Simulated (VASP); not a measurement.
# Pd (Fm-3m) in VASP: a series of runs

The runs below take Pd through single point, relaxation of cell and atoms, with PBE.

Everything below comes from runs of VASP 6.6.1. Logs are shortened: lines on timing, memory, paths and dates and some standing lists are left out, and cuts for length are marked.

## (1) The cell of the first run

The structure is cubic, space group Fm-3m (No. 225). Conventional cell: a = 3.942 Å, b = 3.942 Å, c = 3.942 Å, α = 90.00°, β = 90.00°, γ = 90.00°. Within 3.7 Å of Pd (site symmetry m-3m) lie 12 Pd at 2.79 Å.

## (2) Single point, PBE

The input, INCAR:

```
SYSTEM = Pd
  ALGO = Normal
  EDIFF = 1E-6
  ENCUT = 500
  GGA = PE
  GGA_COMPAT = .False.
  ISIF = 2
  ISMEAR = 0
  LASPH = .True.
  LCHARG = .False.
  LREAL = .False.
  LWAVE = .False.
  NBANDS = 11
  NELM = 120
  PREC = Accurate
  SIGMA = 0.1
```

The input, KPOINTS:

```
k-points
0
Gamma
  18 18 18
  0 0 0
```

The input, POSCAR:

```
Pd
1.0
    0.0000000000      1.9710069352      1.9710069352
    1.9710069352      0.0000000000      1.9710069352
    1.9710069352      1.9710069352      0.0000000000
Pd
1
Direct
    0.0000000000      0.0000000000      0.0000000000
```

Potentials or basis: VASP PAW PBE potentials, release 64 (Pd).

Run with:

```bash
cat potpaw_PBE.64/Pd/POTCAR > POTCAR
mpirun -np 1 vasp_std > vasp.out
```

OUTCAR:

```text
SYSTEM = Pd
   EDIFF = 1E-6
   ENCUT = 500
   GGA = PE
   ISIF = 2
   ISMEAR = 0
   LASPH = .True.
   LREAL = .False.
   NELM = 120
   PREC = Accurate

 ion  position               nearest neighbor table
   1  0.000  0.000  0.000-

  LATTYP: Found a face centered cubic cell.
 ALAT       =     3.9420138704

  Lattice vectors:

 A1 = (   0.0000000000,   1.9710069352,   1.9710069352)
 A2 = (   1.9710069352,   0.0000000000,   1.9710069352)
 A3 = (   1.9710069352,   1.9710069352,   0.0000000000)

Analysis of symmetry for initial positions (statically):
=====================================================================
 Subroutine PRICEL returns:
 Original cell was already a primitive cell.

 Routine SETGRP: Setting up the symmetry group for a
 face centered cubic supercell.

 Subroutine GETGRP returns: Found 48 space group operations
 (whereof 48 operations were pure point group operations)
 out of a pool of 48 trial point group operations.

The static configuration has the point symmetry O_h .

Analysis of symmetry for dynamics (positions and initial velocities):
=====================================================================
 Subroutine PRICEL returns:
 Original cell was already a primitive cell.

 Routine SETGRP: Setting up the symmetry group for a
 face centered cubic supercell.

 Subroutine GETGRP returns: Found 48 space group operations
 (whereof 48 operations were pure point group operations)
 out of a pool of 48 trial point group operations.

The dynamic configuration has the point symmetry O_h .

 Subroutine INISYM returns: Found 48 space group operations
 (whereof 48 operations are pure point group operations),
 and found     1 'primitive' translations

----------------------------------------------------------------------------------------

                                     Primitive cell

  volume of cell :      15.3142

  direct lattice vectors                    reciprocal lattice vectors
     0.000000000  1.971006935  1.971006935    -0.253677443  0.253677443  0.253677443
     1.971006935  0.000000000  1.971006935     0.253677443 -0.253677443  0.253677443
     1.971006935  1.971006935  0.000000000     0.253677443  0.253677443 -0.253677443

  length of vectors
     2.787424739  2.787424739  2.787424739     0.439382220  0.439382220  0.439382220

  position of ions in fractional coordinates (direct lattice)
     0.000000000  0.000000000  0.000000000

  ion indices of the primitive-cell ions
   primitive index   ion index
                 1           1

----------------------------------------------------------------------------------------

 KPOINTS: k-points

Automatic generation of k-mesh.
 Grid dimensions read from file:
 generate k-points for:   18   18   18

 Generating k-lattice:

  Cartesian coordinates                     Fractional coordinates (reciprocal lattice)
    -0.014093191  0.014093191  0.014093191     0.055555556  0.000000000  0.000000000
     0.014093191 -0.014093191  0.014093191     0.000000000  0.055555556  0.000000000
     0.014093191  0.014093191 -0.014093191     0.000000000  0.000000000  0.055555556

  Length of vectors
     0.024410123  0.024410123  0.024410123

  Shift w.r.t. Gamma in fractional coordinates (k-lattice)
     0.000000000  0.000000000  0.000000000

 Subroutine IBZKPT returns following result:
 ===========================================

 Found    195 irreducible k-points:

 Following reciprocal coordinates:
            Coordinates               Weight
  0.000000  0.000000  0.000000      1.000000
  0.055556  0.000000  0.000000      8.000000
  0.111111  0.000000  0.000000      8.000000
  0.166667  0.000000  0.000000      8.000000
  0.222222  0.000000  0.000000      8.000000
  0.277778  0.000000  0.000000      8.000000
[... 16 lines left out ...]
 -0.277778  0.055556  0.000000     24.000000
 -0.222222  0.055556  0.000000     24.000000
 [... further k-points ...]
   k-points           NKPTS =    195   k-points in BZ     NKDIM =    195   number of bands    NBANDS=     11
   number of dos      NEDOS =    301   number of ions     NIONS =      1
   total plane-waves  NPLWV =   8000
   dimension x,y,z NGX =    20 NGY =   20 NGZ =   20
   dimension x,y,z NGXF=    40 NGYF=   40 NGZF=   40
   ions per type =               1
   NGX,Y,Z   is equivalent  to a cutoff of  11.93, 11.93, 11.93 a.u.
   NGXF,Y,Z  is equivalent  to a cutoff of  23.86, 23.86, 23.86 a.u.
 SYSTEM =  Pd
   PREC   = accura    normal or accurate (medium, high low for compatibility)
   ISTART =      0    job   : 0-new  1-cont  2-samecut
   ICHARG =      2    charge: 1-file 2-atom 10-const
   ISPIN  =      1    spin polarized calculation?
   LNONCOLLINEAR =      F non collinear calculations
   LSORBIT =      F    spin-orbit coupling
   LASPH  =      T    aspherical Exc in radial PAW
   ENCUT  =  500.0 eV  36.75 Ry    6.06 a.u.   5.08  5.08  5.08*2*pi/ulx,y,z
   NELM   =    120;   NELMIN=  2; NELMDL= -5     # of ELM steps
   EDIFF  = 0.1E-05   stopping-criterion for ELM
   LREAL  =      F    real-space projection
   EDIFFG = 0.1E-04   stopping-criterion for IOM
   NSW    =      0    number of steps for IOM
   IBRION =     -1    ionic relax: 0-MD 1-quasi-New 2-CG
   NFREE  =      0    steps in history (QN), initial steepest desc. (CG)
   ISIF   =      2    stress and relaxation
   ISYM   =      2    0-nonsym 1-usesym 2-fastsym
   POTIM  = 0.5000    time-step for ionic-motion
   TEBEG  =    0.0;   TEEND  =   0.0 temperature during run
   PSTRESS=    0.0 pullay stress
   NELECT =      10.0000    total number of electrons
   NUPDOWN=      -1.0000    fix difference up-down
   EMIN   =  10.00;   EMAX   =-10.00  energy-range for DOS
   EFERMI =   0.00;   METHOD = LEGACY
   ISMEAR =     0;   SIGMA  =   0.10  broadening in eV -4-tet -1-fermi 0-gaus
   EFERMI_NEDOS =   21; number of points for ismear=-14 and -15
   IALGO  =     38    algorithm
   IMIX   =      4    mixing-type and parameters
     AMIX     =   0.40;   BMIX     =  1.00
     AMIX_MAG =   1.60;   BMIX_MAG =  1.00
  volume/ion in A,a.u.               =      15.31       103.35
  Fermi-wavevector in a.u.,A,eV,Ry     =   1.420289  2.683957 27.445950  2.017220
  Thomas-Fermi vector in A             =   2.541220
   LORBIT       =      0    0 simple, 1 ext, 2 COOP (PROOUT), +10 PAW based schemes
   GGA     = PE    functional components
   LHFCALC =     F    Hartree Fock is set to
   AEXX    =    0.0000 exact exchange contribution
   IVDW    =     0    specifies the selected vdW correction
   LEPSILON=     F    determine dielectric tensor
   LRPA    =     F    only Hartree local field effects (RPA)
 non-spin polarized calculation
 Gauss-broadening in eV      SIGMA  =   0.10
  energy-cutoff  :      500.00
  volume of cell :       15.31
 maximum number of plane-waves:       397
   NGX = 11   NGY = 11   NGZ = 11

 number of electron      10.0000000 magnetization

 number of electron       9.9999995 magnetization

 Free energy of the ion-electron system (eV)
  ---------------------------------------------------
  ext. energy  EPLUGINS =         0.00000000
  ---------------------------------------------------
  free energy    TOTEN  =        -5.22591681 eV

  energy without entropy =       -5.21368868  energy(sigma->0) =       -5.21980274

 E-fermi :   9.1563     XC(G=0): -12.9519

 val. band max:        9.1549251444   @ k =  -0.4444   0.3889   0.1111
 cond. band min:       9.1622935174   @ k =  -0.3889   0.3889   0.0556
 fundamental gap:      0.0073683730
 Fermi energy:         9.1562951962

 k-point     1 :       0.0000    0.0000    0.0000
  band No.  band energies     occupation
      1       2.3095      2.00000
      2       6.4881      2.00000
      3       6.4881      2.00000
      4       6.4881      2.00000
      5       8.0026      2.00000
      6       8.0026      2.00000
      7      26.3296      0.00000
      8      30.8939      0.00000
      9      30.8939      0.00000
     10      30.8939      0.00000
     11      35.4821      0.00000

 k-point     2 :       0.0556    0.0000    0.0000
  band No.  band energies     occupation
      1       2.4183      2.00000
      2       6.4506      2.00000
      3       6.5252      2.00000
      4       6.5252      2.00000
      5       7.9850      2.00000
      6       7.9850      2.00000
      7      26.4371      0.00000
      8      30.1329      0.00000
      9      31.0113      0.00000
     10      31.0113      0.00000
     11      35.5922      0.00000

 k-point     3 :       0.1111    0.0000    0.0000
  band No.  band energies     occupation
      1       2.7332      2.00000
      2       6.3571      2.00000
      3       6.6221      2.00000
      4       6.6221      2.00000
      5       7.9484      2.00000
      6       7.9484      2.00000
      7      26.6541      0.00000
      8      28.6109      0.00000
      9      31.3418      0.00000
     10      31.3418      0.00000
     11      36.0608      0.00000

 k-point     4 :       0.1667    0.0000    0.0000
  band No.  band energies     occupation
      1       3.2102      2.00000
      2       6.2700      2.00000
      3       6.7306      2.00000
      4       6.7306      2.00000
      5       7.9441      2.00000
      6       7.9441      2.00000
      7      26.1579      0.00000
      8      27.5646      0.00000
      9      31.8111      0.00000
     10      31.8111      0.00000
     11      35.0003      0.00000

 k-point     5 :       0.2222    0.0000    0.0000
  band No.  band energies     occupation
      1       3.7383      2.00000
      2       6.3204      2.00000
      3       6.7776      2.00000
      4       6.7776      2.00000
      5       8.0457      2.00000
      6       8.0457      2.00000
      7      24.3775      0.00000
      8      27.4305      0.00000
      9      32.2363      0.00000
     10      32.2363      0.00000
     11      34.5202      0.00000
[... 211 lines left out ...]
 k-point    21 :      -0.3889    0.0556    0.0000
  band No.  band energies     occupation
      1       4.2777      2.00000
      2       6.4728      2.00000
      3       6.5601      2.00000
      4       8.2983      2.00000
      5       8.8118      2.00000
      6       9.8635      0.00000
      7      17.8560      0.00000
      8      26.0009      0.00000
      9      29.4050      0.00000
     10      30.7587      0.00000
     11      35.5345      0.00000

 k-point    22 :      -0.3333    0.0556    0.0000
  band No.  band energies     occupation
      1       4.3202      2.00000
      2       6.5706      2.00000
      3       6.6483      2.00000
      4       7.5876      2.00000
      5       8.4989      2.00000
      6       9.1998      0.53801
      7      19.7013      0.00000
      8      26.3962      0.00000
      9      29.8465      0.00000
     10      31.8936      0.00000
     11      34.8658      0.00000

 k-point    23 :      -0.2778    0.0556    0.0000
  band No.  band energies     occupation
      1       4.2690      2.00000
      2       6.6294      2.00000
      3       6.7537      2.00000
      4       6.8491      2.00000
      5       8.1653      2.00000
      6       8.7367      2.00000
      7      21.7286      0.00000
      8      26.8737      0.00000
      9      30.4475      0.00000
     10      33.2827      0.00000
     11      33.9538      0.00000

 k-point    24 :      -0.2222    0.0556    0.0000
  band No.  band energies     occupation
      1       3.9811      2.00000
      2       6.2831      2.00000
      3       6.7965      2.00000
      4       6.8277      2.00000
      5       7.8944      2.00000
      6       8.3882      2.00000
      7      23.7781      0.00000
      8      27.2672      0.00000
      9      30.9206      0.00000
     10      33.3884      0.00000
     11      33.6978      0.00000

 [... further k-points ...]

------------------------ aborting loop because EDIFF is reached ----------------------------------------

  FORCE on cell =-STRESS in cart. coord.  units (eV):
  Direction    XX          YY          ZZ          XY          YZ          ZX
  --------------------------------------------------------------------------------------
  -------------------------------------------------------------------------------------
  Total       -0.0210164     -0.0210164     -0.0210164      0.0000000      0.0000000     -0.0000000
  in kB       -2.1987413     -2.1987413     -2.1987413      0.0000000      0.0000000     -0.0000000
  external PRESSURE =      -2.1987413 kB  Pullay stress =       0.0000000 kB

 VOLUME and BASIS-vectors are now :
 -----------------------------------------------------------------------------
  energy-cutoff  :      500.00
  volume of cell :       15.31
      direct lattice vectors                 reciprocal lattice vectors
     0.000000000  1.971006935  1.971006935    -0.253677443  0.253677443  0.253677443
     1.971006935  0.000000000  1.971006935     0.253677443 -0.253677443  0.253677443
     1.971006935  1.971006935  0.000000000     0.253677443  0.253677443 -0.253677443

 POSITION                                       TOTAL-FORCE (eV/Angst)
 -----------------------------------------------------------------------------------
      0.00000      0.00000      0.00000         0.000000      0.000000      0.000000
 -----------------------------------------------------------------------------------
    total drift:                                0.000000      0.000000      0.000000

  FREE ENERGIE OF THE ION-ELECTRON SYSTEM (eV)
  ---------------------------------------------------
  free  energy   TOTEN  =        -5.2259168089 eV

  energy  without entropy=       -5.2136886789  energy(sigma->0) =       -5.21980274
```

Wall time 19 s (1 thread of Intel Xeon (Emerald Rapids), shared host); peak memory 0.15 GiB.

Results:

* Free energy: -5.2259 eV
* Pressure: -0.2 GPa
* Band gap on the k mesh: zero (bands 5 and 6 overlap by 1.48 eV)

## (3) Single point, PBE

This run uses another cell than the first one, of 14.60 Å³/atom.

The input, INCAR:

```
SYSTEM = Pd
ALGO     = Normal         ! electronic algorithm
EDIFF    = 1E-6           ! SCF threshold, eV
ENCUT    = 500            ! plane-wave cutoff, eV
GGA      = PE             ! functional
GGA_COMPAT= .False.      
ISIF     = 2              ! what is computed and relaxed
ISMEAR   = 0              ! smearing method
LASPH    = .True.         ! aspherical terms in the spheres
LCHARG   = .False.        ! write CHGCAR
LREAL    = .False.        ! projectors in reciprocal space
LWAVE    = .False.        ! write WAVECAR
NBANDS   = 11             ! bands
NELM     = 120            ! most SCF steps
PREC     = Accurate       ! precision mode
SIGMA    = 0.1            ! smearing width, eV
```

The input, KPOINTS:

```
k-points
0
Gamma
  8 8 8
  0 0 0
```

The input, POSCAR:

```
Pd
1.0
    0.0000000000      1.9400000000      1.9400000000
    1.9400000000      0.0000000000      1.9400000000
    1.9400000000      1.9400000000      0.0000000000
Pd
1
Direct
    0.0000000000      0.0000000000      0.0000000000
```

Potentials or basis: VASP PAW PBE potentials, release 64 (Pd).

Run with:

```bash
cat potpaw_PBE.64/Pd/POTCAR > POTCAR
mpirun -np 1 vasp_std > vasp.out
```

OUTCAR:

```text
SYSTEM = Pd
   EDIFF = 1E-6
   ENCUT = 500
   GGA = PE
   ISIF = 2
   ISMEAR = 0
   LASPH = .True.
   LREAL = .False.
   NELM = 120
   PREC = Accurate

 ion  position               nearest neighbor table
   1  0.000  0.000  0.000-

  LATTYP: Found a face centered cubic cell.
 ALAT       =     3.8800000000

  Lattice vectors:

 A1 = (   0.0000000000,   1.9400000000,   1.9400000000)
 A2 = (   1.9400000000,   0.0000000000,   1.9400000000)
 A3 = (   1.9400000000,   1.9400000000,   0.0000000000)

Analysis of symmetry for initial positions (statically):
=====================================================================
 Subroutine PRICEL returns:
 Original cell was already a primitive cell.

 Routine SETGRP: Setting up the symmetry group for a
 face centered cubic supercell.

 Subroutine GETGRP returns: Found 48 space group operations
 (whereof 48 operations were pure point group operations)
 out of a pool of 48 trial point group operations.

The static configuration has the point symmetry O_h .

[... 163 lines left out ...]
 Fermi energy:        10.0630548523

 k-point     1 :       0.0000    0.0000    0.0000
  band No.  band energies     occupation
      1       2.7370      2.00000
      2       7.1062      2.00000
      3       7.1062      2.00000
      4       7.1062      2.00000
      5       8.7416      2.00000
      6       8.7416      2.00000
      7      27.1535      0.00000
      8      31.9821      0.00000
      9      31.9821      0.00000
     10      31.9821      0.00000
     11      36.2535      0.00000
[... 309 lines left out ...]
 k-point    24 :      -0.3750    0.2500    0.1250
  band No.  band energies     occupation
      1       5.5512      2.00000
      2       6.2914      2.00000
      3       7.5030      2.00000
      4       7.9821      2.00000
      5       9.8342      1.99879
      6      14.8532      0.00000
      7      17.4280      0.00000
      8      25.7010      0.00000
      9      26.0515      0.00000
     10      31.2326      0.00000
     11      36.3264      0.00000

 [... further k-points ...]

------------------------ aborting loop because EDIFF is reached ----------------------------------------

  FORCE on cell =-STRESS in cart. coord.  units (eV):
  Direction    XX          YY          ZZ          XY          YZ          ZX
  --------------------------------------------------------------------------------------
  -------------------------------------------------------------------------------------
  Total        0.8953842      0.8953842      0.8953842      0.0000000     -0.0000000      0.0000000
  in kB       98.2392020     98.2392020     98.2392020      0.0000000     -0.0000000      0.0000000
  external PRESSURE =      98.2392020 kB  Pullay stress =       0.0000000 kB

 VOLUME and BASIS-vectors are now :
 -----------------------------------------------------------------------------
  energy-cutoff  :      500.00
  volume of cell :       14.60
      direct lattice vectors                 reciprocal lattice vectors
     0.000000000  1.940000000  1.940000000    -0.257731959  0.257731959  0.257731959
     1.940000000  0.000000000  1.940000000     0.257731959 -0.257731959  0.257731959
     1.940000000  1.940000000  0.000000000     0.257731959  0.257731959 -0.257731959

 POSITION                                       TOTAL-FORCE (eV/Angst)
 -----------------------------------------------------------------------------------
      0.00000      0.00000      0.00000        -0.000000     -0.000000     -0.000000
 -----------------------------------------------------------------------------------
    total drift:                                0.000000     -0.000000      0.000000

  FREE ENERGIE OF THE ION-ELECTRON SYSTEM (eV)
  ---------------------------------------------------
  free  energy   TOTEN  =        -5.1815946170 eV

  energy  without entropy=       -5.1701166692  energy(sigma->0) =       -5.17585564
```

stdout:

```text
POSCAR found type information on POSCAR Pd
 POSCAR found :  1 types and       1 ions
 scaLAPACK will be used
 LDA part: xc-table for (Slater+PW92), standard interpolation
 POSCAR, INCAR and KPOINTS ok, starting setup
 FFT: planning ... GRIDC
 FFT: planning ... GRID_SOFT
 FFT: planning ... GRID
 WAVECAR not read
 entering main loop
```

Run time: 4.4 s. Hardware: 1 thread of Intel Xeon 8481C, shared host; peak memory 0.12 GiB.

What came out:

- Free energy: -5.1816 eV
- Pressure: 9.8 GPa
- Band gap on the k mesh: zero (bands 5 and 6 overlap by 1.63 eV)

Levels at points of the mesh, in eV from the Fermi level:
```csv
k point,band 3,band 4,band 5,band 6,band 7,band 8
"(0.00, 0.00, 0.00)",-2.96,-2.96,-1.32,-1.32,17.09,21.92
"(0.50, 0.00, 0.00)",-3.01,-0.09,-0.09,0.88,7.32,16.44
"(0.50, 0.50, 0.00)",-0.13,0.23,0.23,3.25,10.79,13.16
```

Caveat: the cell stands under pressure.

[end of part 1 of 2]

The gap in the log of VASP goes by the Fermi energy; the results here count the filled bands.